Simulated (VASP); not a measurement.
Write the native input for VASP 6.6.1 that does the following.

| Quantity | Value |
| --- | --- |
| Task | electric field gradients |
| Functional | PBE |
| Potentials or basis | VASP PAW PBE potentials, release 64 (O) |
| Cutoff | 520 eV |
| k mesh | 16 × 16 × 16 |
| Occupations | fermi-dirac, width 0.03 eV |
| Spin | no spin polarisation |
| Dipole correction | no |
| Further INCAR settings | ALGO = Normal; EDIFF = 1e-08; NBANDS = 9 |

The structure of O lies in POSCAR:

```
O
1.0
    0.0000000000      1.6071239845      1.6071239845
    1.6071239845      0.0000000000      1.6071239845
    1.6071239845      1.6071239845      0.0000000000
O
1
Direct
    0.0000000000      0.0000000000      0.0000000000
```

This cell differs from its parent crystal: volume scaled by 1.04.

The input as run:

INCAR

```
PREC = Accurate
ENCUT = 520
EDIFF = 1E-8
ISMEAR = -1
SIGMA = 0.03
LREAL = False
LASPH = True
NELM = 60
ALGO = Normal
ISIF = 2
LWAVE = False
LCHARG = False
GGA = PE
LEFG = True
NBANDS = 9
```

KPOINTS

```
Automatic mesh
0
Gamma
  16 16 16
```

Potentials or basis: VASP PAW PBE potentials, release 64 (O).

Command:

```bash
$ cat potpaw_PBE.64/O/POTCAR > POTCAR
$ mpirun -np 1 vasp_std > vasp.out
```

It gave:

The pressure is -5.5 GPa and the band gap on the k mesh is zero (band 3 reaches 3.18 eV, above the bottom of band 4 at 0.04 eV).

Caveat: without QUAD_EFG the Cq values of the log hold for a quadrupole moment of 1 mb, not for the nuclei.

It took 6 s on 1 thread of AMD EPYC 9R14 (Zen 4), with other jobs on the host, peak memory 0.09 GiB.
